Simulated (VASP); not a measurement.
# Re in VASP: notebook

The runs below take Re through electric field gradients, with PBE, LDA, r2SCAN.

Program: VASP 6.6.1. These are calculated values, not measurements. Logs are shortened: lines on timing, memory, paths and dates and some standing lists are left out, and cuts for length are marked.

## (1) The cell of the first run

The structure is tetragonal, space group I4/mmm (No. 139). Conventional cell: a = 3.178 Å, b = 3.178 Å, c = 2.990 Å, α = 90.00°, β = 90.00°, γ = 90.00°. Re (site symmetry 4/mmm) has 14 Re at 2.70 to 3.18 Å within 3.6 Å.

## (2) Electric field gradients, PBE (z stretched by -4 % at fixed volume)

INCAR

```
SYSTEM = Re
PREC = Accurate
ENCUT = 520
EDIFF = 1E-8
ISMEAR = -1
SIGMA = 0.05
LREAL = .FALSE.
LASPH = .TRUE.
NELM = 120
ALGO = Normal
ISIF = 2
LWAVE = .FALSE.
LCHARG = .FALSE.
GGA = PE
LEFG = .TRUE.
NBANDS = 10
GGA_COMPAT = .FALSE.
```

KPOINTS

```
regular mesh
0
G
  15 15 15
  0 0 0
```

POSCAR

```
Re
1.0
   -1.5891982254      1.5891982254      1.4948063048
    1.5891982254     -1.5891982254      1.4948063048
    1.5891982254      1.5891982254     -1.4948063048
Re
1
Direct
    0.0000000000      0.0000000000      0.0000000000
```

Potentials or basis: VASP PAW PBE potentials, release 64 (Re).

Started as:

```sh
cat potpaw_PBE.64/Re/POTCAR > POTCAR
mpirun -np 1 vasp_std > vasp.out
```

OUTCAR:

```text
SYSTEM = Re
   PREC = Accurate
   ENCUT = 520
   EDIFF = 1E-8
   ISMEAR = -1
   LREAL = .FALSE.
   LASPH = .TRUE.
   NELM = 120
   ISIF = 2
   GGA = PE

 ion  position               nearest neighbor table
   1  0.000  0.000  0.000-

  LATTYP: Found a body centered tetragonal cell.
 ALAT       =     3.1783964508
 C/A-ratio  =     0.9406040612

  Lattice vectors:

 A1 = (  -1.5891982254,   1.5891982254,   1.4948063048)
 A2 = (   1.5891982254,  -1.5891982254,   1.4948063048)
 A3 = (   1.5891982254,   1.5891982254,  -1.4948063048)

Analysis of symmetry for initial positions (statically):
=====================================================================
 Subroutine PRICEL returns:
 Original cell was already a primitive cell.

 Routine SETGRP: Setting up the symmetry group for a
 body centered tetragonal supercell.

 Subroutine GETGRP returns: Found 16 space group operations
 (whereof 16 operations were pure point group operations)
 out of a pool of 16 trial point group operations.

The static configuration has the point symmetry D_4h.

Analysis of symmetry for dynamics (positions and initial velocities):
=====================================================================
 Subroutine PRICEL returns:
 Original cell was already a primitive cell.

 Routine SETGRP: Setting up the symmetry group for a
 body centered tetragonal supercell.

 Subroutine GETGRP returns: Found 16 space group operations
 (whereof 16 operations were pure point group operations)
 out of a pool of 16 trial point group operations.

The dynamic configuration has the point symmetry D_4h.

 Subroutine INISYM returns: Found 16 space group operations
 (whereof 16 operations are pure point group operations),
 and found     1 'primitive' translations

----------------------------------------------------------------------------------------

                                     Primitive cell

  volume of cell :      15.1008

  direct lattice vectors                    reciprocal lattice vectors
    -1.589198225  1.589198225  1.494806305     0.000000000  0.314624061  0.334491498
     1.589198225 -1.589198225  1.494806305     0.314624061  0.000000000  0.334491498
     1.589198225  1.589198225 -1.494806305     0.314624061  0.314624061  0.000000000

  length of vectors
     2.699175409  2.699175409  2.699175409     0.459208953  0.459208953  0.444945615

  position of ions in fractional coordinates (direct lattice)
     0.000000000  0.000000000  0.000000000

  ion indices of the primitive-cell ions
   primitive index   ion index
                 1           1

----------------------------------------------------------------------------------------

 KPOINTS: regular mesh

Automatic generation of k-mesh.
 Grid dimensions read from file:
 generate k-points for:   15   15   15

 Generating k-lattice:

  Cartesian coordinates                     Fractional coordinates (reciprocal lattice)
     0.000000000  0.020974937  0.022299433     0.066666667 -0.000000000  0.000000000
     0.020974937  0.000000000  0.022299433    -0.000000000  0.066666667  0.000000000
     0.020974937  0.020974937  0.000000000     0.000000000  0.000000000  0.066666667

  Length of vectors
     0.030613930  0.030613930  0.029663041

  Shift w.r.t. Gamma in fractional coordinates (k-lattice)
     0.000000000  0.000000000  0.000000000

 Subroutine IBZKPT returns following result:
 ===========================================

 Found    288 irreducible k-points:

 Following reciprocal coordinates:
            Coordinates               Weight
  0.000000  0.000000  0.000000      1.000000
  0.066667  0.000000 -0.000000      8.000000
  0.133333  0.000000  0.000000      8.000000
  0.200000 -0.000000  0.000000      8.000000
  0.266667  0.000000  0.000000      8.000000
  0.333333  0.000000 -0.000000      8.000000
[... 16 lines left out ...]
  0.133333  0.133333  0.000000      8.000000
  0.200000  0.133333 -0.000000     16.000000
 [... further k-points ...]
   k-points           NKPTS =    288   k-points in BZ     NKDIM =    288   number of bands    NBANDS=     10
   number of dos      NEDOS =    301   number of ions     NIONS =      1
   total plane-waves  NPLWV =   8000
   dimension x,y,z NGX =    20 NGY =   20 NGZ =   20
   dimension x,y,z NGXF=    40 NGYF=   40 NGZF=   40
   ions per type =               1
   NGX,Y,Z   is equivalent  to a cutoff of  12.32, 12.32, 12.32 a.u.
   NGXF,Y,Z  is equivalent  to a cutoff of  24.64, 24.64, 24.64 a.u.
 SYSTEM =  Re
   PREC   = accura    normal or accurate (medium, high low for compatibility)
   ISTART =      0    job   : 0-new  1-cont  2-samecut
   ICHARG =      2    charge: 1-file 2-atom 10-const
   ISPIN  =      1    spin polarized calculation?
   LNONCOLLINEAR =      F non collinear calculations
   LSORBIT =      F    spin-orbit coupling
   LASPH  =      T    aspherical Exc in radial PAW
   ENCUT  =  520.0 eV  38.22 Ry    6.18 a.u.   5.02  5.02  5.02*2*pi/ulx,y,z
   NELM   =    120;   NELMIN=  2; NELMDL= -5     # of ELM steps
   EDIFF  = 0.1E-07   stopping-criterion for ELM
   LREAL  =      F    real-space projection
   EDIFFG = 0.1E-06   stopping-criterion for IOM
   NSW    =      0    number of steps for IOM
   IBRION =     -1    ionic relax: 0-MD 1-quasi-New 2-CG
   NFREE  =      0    steps in history (QN), initial steepest desc. (CG)
   ISIF   =      2    stress and relaxation
   ISYM   =      2    0-nonsym 1-usesym 2-fastsym
   POTIM  = 0.5000    time-step for ionic-motion
   TEBEG  =    0.0;   TEEND  =   0.0 temperature during run
   PSTRESS=    0.0 pullay stress
   NELECT =       7.0000    total number of electrons
   NUPDOWN=      -1.0000    fix difference up-down
   EMIN   =  10.00;   EMAX   =-10.00  energy-range for DOS
   EFERMI =   0.00;   METHOD = LEGACY
   ISMEAR =    -1;   SIGMA  =   0.05  broadening in eV -4-tet -1-fermi 0-gaus
   EFERMI_NEDOS =   21; number of points for ismear=-14 and -15
   IALGO  =     38    algorithm
   IMIX   =      4    mixing-type and parameters
     AMIX     =   0.40;   BMIX     =  1.00
     AMIX_MAG =   1.60;   BMIX_MAG =  1.00
  volume/ion in A,a.u.               =      15.10       101.91
  Fermi-wavevector in a.u.,A,eV,Ry     =   1.266992  2.394267 21.841002  1.605268
  Thomas-Fermi vector in A             =   2.400163
   LORBIT       =      0    0 simple, 1 ext, 2 COOP (PROOUT), +10 PAW based schemes
   GGA     = PE    functional components
   LHFCALC =     F    Hartree Fock is set to
   AEXX    =    0.0000 exact exchange contribution
   IVDW    =     0    specifies the selected vdW correction
   LEPSILON=     F    determine dielectric tensor
   LRPA    =     F    only Hartree local field effects (RPA)
 non-spin polarized calculation
  energy-cutoff  :      520.00
  volume of cell :       15.10
 maximum number of plane-waves:       422
   NGX =  9   NGY =  9   NGZ =  9

 number of electron       7.0000000 magnetization

 Free energy of the ion-electron system (eV)
  ---------------------------------------------------
  ext. energy  EPLUGINS =         0.00000000
  ---------------------------------------------------
  free energy    TOTEN  =       -12.11038907 eV

  energy without entropy =      -12.10024897  energy(sigma->0) =      -12.10531902

 E-fermi :   8.4341     XC(G=0): -13.5875

 val. band max:        8.4245917934   @ k =  -0.3333  -0.4000   0.2667
 cond. band min:       8.4361453409   @ k =   0.2000   0.1333  -0.0000
 fundamental gap:      0.0115535475
 Fermi energy:         8.4341082125

 k-point     1 :       0.0000    0.0000    0.0000
  band No.  band energies     occupation
      1      -2.1090      2.00000
      2       5.3274      2.00000
      3       6.1597      2.00000
      4       6.1597      2.00000
      5       8.6894      0.01205
      6       9.6684      0.00000
      7      23.6205      0.00000
      8      23.6205      0.00000
      9      24.8634      0.00000
     10      34.9965      0.00000

 k-point     2 :       0.0667    0.0000   -0.0000
  band No.  band energies     occupation
      1      -1.8918      2.00000
      2       5.3537      2.00000
      3       6.1216      2.00000
      4       6.2092      2.00000
      5       8.6829      0.01372
      6       9.5244      0.00000
      7      23.9549      0.00000
      8      23.9939      0.00000
      9      25.0996      0.00000
     10      33.5962      0.00000

 k-point     3 :       0.1333    0.0000    0.0000
  band No.  band energies     occupation
      1      -1.2728      2.00000
      2       5.1897      2.00000
      3       5.9600      2.00000
      4       6.6314      2.00000
      5       8.6813      0.01415
      6       9.2854      0.00000
      7      24.5576      0.00000
      8      25.0673      0.00000
      9      25.6846      0.00000
     10      31.6971      0.00000

 k-point     4 :       0.2000   -0.0000    0.0000
  band No.  band energies     occupation
      1      -0.3683      2.00000
      2       4.7842      2.00000
      3       5.6694      2.00000
      4       7.5404      2.00000
      5       8.7609      0.00290
      6       9.2298      0.00000
      7      24.4224      0.00000
      8      26.0067      0.00000
      9      26.7240      0.00000
     10      31.0360      0.00000
[... 222 lines left out ...]
 k-point    22 :      -0.0667    0.0667    0.0000
  band No.  band energies     occupation
      1      -1.9056      2.00000
      2       5.3334      2.00000
      3       6.0585      2.00000
      4       6.3550      2.00000
      5       8.5251      0.27887
      6       9.6440      0.00000
      7      23.7881      0.00000
      8      24.0306      0.00000
      9      25.1932      0.00000
     10      33.1576      0.00000

 k-point    23 :       0.1333    0.1333    0.0000
  band No.  band energies     occupation
      1       0.1916      2.00000
      2       4.7599      2.00000
      3       5.1613      2.00000
      4       8.2141      1.97575
      5       8.4986      0.43180
      6       9.6147      0.00000
      7      25.0766      0.00000
      8      25.5565      0.00000
      9      26.9913      0.00000
     10      29.6655      0.00000

 k-point    24 :       0.2000    0.1333   -0.0000
  band No.  band energies     occupation
      1       1.1058      2.00000
      2       4.4310      2.00000
      3       4.8961      2.00000
      4       8.4361      0.97963
      5       9.5741      0.00000
      6      10.0818      0.00000
      7      23.8822      0.00000
      8      24.3058      0.00000
      9      27.7135      0.00000
     10      28.2639      0.00000

 [... further k-points ...]

------------------------ aborting loop because EDIFF is reached ----------------------------------------

  FORCE on cell =-STRESS in cart. coord.  units (eV):
  Direction    XX          YY          ZZ          XY          YZ          ZX
  --------------------------------------------------------------------------------------
  -------------------------------------------------------------------------------------
  Total        0.0590262      0.0590262     -0.2396177      0.0000000      0.0000000      0.0000000
  in kB        6.2625923      6.2625923    -25.4230935      0.0000000      0.0000000      0.0000000
  external PRESSURE =      -4.2993030 kB  Pullay stress =       0.0000000 kB

 VOLUME and BASIS-vectors are now :
 -----------------------------------------------------------------------------
  energy-cutoff  :      520.00
  volume of cell :       15.10
      direct lattice vectors                 reciprocal lattice vectors
    -1.589198225  1.589198225  1.494806305     0.000000000  0.314624061  0.334491498
     1.589198225 -1.589198225  1.494806305     0.314624061  0.000000000  0.334491498
     1.589198225  1.589198225 -1.494806305     0.314624061  0.314624061  0.000000000

 POSITION                                       TOTAL-FORCE (eV/Angst)
 -----------------------------------------------------------------------------------
      0.00000      0.00000      0.00000         0.000000     -0.000000      0.000000
 -----------------------------------------------------------------------------------
    total drift:                                0.000000      0.000000      0.000000

  FREE ENERGIE OF THE ION-ELECTRON SYSTEM (eV)
  ---------------------------------------------------
  free  energy   TOTEN  =       -12.1103890745 eV

  energy  without entropy=      -12.1002489740  energy(sigma->0) =      -12.10531902

 Electric field gradients (V/A^2)
---------------------------------------------------------------------
 ion       V_xx      V_yy      V_zz      V_xy      V_xz      V_yz
---------------------------------------------------------------------
   1      50.174    50.174  -100.348     0.000     0.000     0.000
---------------------------------------------------------------------

 Electric field gradients after diagonalization (V/A^2)
 (convention: |V_zz| > |V_xx| > |V_yy|)
----------------------------------------------------------------------
 ion       V_xx      V_yy      V_zz     asymmetry (V_yy - V_xx)/ V_zz
----------------------------------------------------------------------
   1      50.174    50.174  -100.348       0.000
----------------------------------------------------------------------

           NMR quadrupolar parameters

 Cq : quadrupolar parameter    Cq=e*Q*V_zz/h
 eta: asymmetry parameters     (V_yy - V_xx)/ V_zz
 Q  : nuclear electric quadrupole moment in mb (millibarn)
----------------------------------------------------------------------
 ion       Cq(MHz)       eta       Q (mb)
----------------------------------------------------------------------
   1      -0.243       0.000       1.000
----------------------------------------------------------------------
```

Run time: 34 s. Hardware: 1 thread of Intel Xeon (Emerald Rapids), shared host; peak memory 0.16 GiB.

What came out:

| Item | Value |
| --- | --- |
| Free energy | -12.1104 eV |
| Pressure | -0.4 GPa |
| Band gap on the k mesh | zero (an odd number of electrons rules out a gap without spin polarisation) |
| Largest electric field gradient by atom | Re -100.3 V/Å² |

Electric field gradients, principal values (V/Å²):
```tsv
atom	least	middle	greatest (by size)
1 Re	50.174	50.174	-100.348
```

Caveat: without QUAD_EFG the Cq values of the log hold for a quadrupole moment of 1 mb, not for the nuclei; spin-orbit coupling is left out, which moves the levels of the heavy elements.

## (3) Electric field gradients, LDA

INCAR

```
SYSTEM = Re
ALGO = Normal
EDIFF = 1E-8
ENCUT = 520
GGA = CA
GGA_COMPAT = .FALSE.
ISIF = 2
ISMEAR = -1
LASPH = .TRUE.
LCHARG = .FALSE.
LEFG = .TRUE.
LREAL = .FALSE.
LWAVE = .FALSE.
NBANDS = 10
NELM = 120
PREC = Accurate
SIGMA = 0.05
```

KPOINTS

```
k-points
0
G
  15 15 15
  0 0 0
```

POSCAR

```
Re
1.0
   -1.5570899009      1.5570899009      1.5570899009
    1.5570899009     -1.5570899009      1.5570899009
    1.5570899009      1.5570899009     -1.5570899009
Re
1
Direct
    0.0000000000      0.0000000000      0.0000000000
```

Potentials or basis: VASP PAW LDA potentials, release 64 (Re).

Started as:

```sh
cat potpaw_LDA.64/Re/POTCAR > POTCAR
mpirun -np 1 vasp_std > vasp.out
```

OUTCAR:

```text
SYSTEM = Re
   EDIFF = 1E-8
   ENCUT = 520
   GGA = CA
   ISIF = 2
   ISMEAR = -1
   LASPH = .TRUE.
   LREAL = .FALSE.
   NELM = 120
   PREC = Accurate

 ion  position               nearest neighbor table
   1  0.000  0.000  0.000-

  LATTYP: Found a body centered cubic cell.
 ALAT       =     3.1141798018

  Lattice vectors:

 A1 = (  -1.5570899009,   1.5570899009,   1.5570899009)
 A2 = (   1.5570899009,  -1.5570899009,   1.5570899009)
 A3 = (   1.5570899009,   1.5570899009,  -1.5570899009)

Analysis of symmetry for initial positions (statically):
=====================================================================
 Subroutine PRICEL returns:
 Original cell was already a primitive cell.

 Routine SETGRP: Setting up the symmetry group for a
 body centered cubic supercell.

 Subroutine GETGRP returns: Found 48 space group operations
 (whereof 48 operations were pure point group operations)
 out of a pool of 48 trial point group operations.

The static configuration has the point symmetry O_h .

Analysis of symmetry for dynamics (positions and initial velocities):
=====================================================================
 Subroutine PRICEL returns:
 Original cell was already a primitive cell.

 Routine SETGRP: Setting up the symmetry group for a
 body centered cubic supercell.

 Subroutine GETGRP returns: Found 48 space group operations
 (whereof 48 operations were pure point group operations)
 out of a pool of 48 trial point group operations.

The dynamic configuration has the point symmetry O_h .

 Subroutine INISYM returns: Found 48 space group operations
 (whereof 48 operations are pure point group operations),
 and found     1 'primitive' translations
[... 156 lines left out ...]
      8      23.9876      0.00000
      9      23.9876      0.00000
     10      35.9072      0.00000
[... 287 lines left out ...]
 k-point    24 :       0.4000    0.2000    0.0000
  band No.  band energies     occupation
      1       2.2810      2.00000
      2       3.9215      2.00000
      3       6.0339      2.00000
      4       8.9357      0.00006
      5      10.2804      0.00000
      6      15.4185      0.00000
      7      16.7858      0.00000
      8      21.2115      0.00000
      9      24.4195      0.00000
     10      31.6006      0.00000

 [... further k-points ...]

------------------------ aborting loop because EDIFF is reached ----------------------------------------

  FORCE on cell =-STRESS in cart. coord.  units (eV):
  Direction    XX          YY          ZZ          XY          YZ          ZX
  --------------------------------------------------------------------------------------
  -------------------------------------------------------------------------------------
  Total       -1.3477152     -1.3477152     -1.3477152      0.0000000      0.0000000      0.0000000
  in kB     -142.9906566   -142.9906566   -142.9906566      0.0000000      0.0000000      0.0000000
  external PRESSURE =    -142.9906566 kB  Pullay stress =       0.0000000 kB

 VOLUME and BASIS-vectors are now :
 -----------------------------------------------------------------------------
  energy-cutoff  :      520.00
  volume of cell :       15.10
      direct lattice vectors                 reciprocal lattice vectors
    -1.557089901  1.557089901  1.557089901     0.000000000  0.321111838  0.321111838
     1.557089901 -1.557089901  1.557089901     0.321111838  0.000000000  0.321111838
     1.557089901  1.557089901 -1.557089901     0.321111838  0.321111838  0.000000000

 POSITION                                       TOTAL-FORCE (eV/Angst)
 -----------------------------------------------------------------------------------
      0.00000      0.00000      0.00000        -0.000000      0.000000      0.000000
 -----------------------------------------------------------------------------------
    total drift:                                0.000000      0.000000      0.000000

  FREE ENERGIE OF THE ION-ELECTRON SYSTEM (eV)
  ---------------------------------------------------
  free  energy   TOTEN  =       -13.3903214198 eV

  energy  without entropy=      -13.3785285974  energy(sigma->0) =      -13.38442501

 Electric field gradients (V/A^2)
---------------------------------------------------------------------
 ion       V_xx      V_yy      V_zz      V_xy      V_xz      V_yz
---------------------------------------------------------------------
   1      -0.000    -0.000     0.000     0.000     0.000     0.000
---------------------------------------------------------------------

 Electric field gradients after diagonalization (V/A^2)
 (convention: |V_zz| > |V_xx| > |V_yy|)
----------------------------------------------------------------------
 ion       V_xx      V_yy      V_zz     asymmetry (V_yy - V_xx)/ V_zz
----------------------------------------------------------------------
   1      -0.000    -0.000     0.000       0.000
----------------------------------------------------------------------

           NMR quadrupolar parameters

 Cq : quadrupolar parameter    Cq=e*Q*V_zz/h
 eta: asymmetry parameters     (V_yy - V_xx)/ V_zz
 Q  : nuclear electric quadrupole moment in mb (millibarn)
----------------------------------------------------------------------
 ion       Cq(MHz)       eta       Q (mb)
----------------------------------------------------------------------
   1       0.000       0.000       1.000
----------------------------------------------------------------------
```

Wall time 16 s (1 thread of Intel Xeon 8481C, shared host); peak memory 0.13 GiB.

What came out:

| Property | Result |
| --- | --- |
| Free energy | -13.3903 eV |
| Pressure | -14.3 GPa |
| Band gap on the k mesh | zero (an odd number of electrons rules out a gap without spin polarisation) |
| Largest electric field gradient by atom | under 0.05 V/Å² on every atom |

Caveat: the cell stands under tension; spin-orbit coupling is left out, which moves the levels of the heavy elements.

[end of part 1 of 2]

The gap in the log of VASP goes by the Fermi energy; the results here count the filled bands.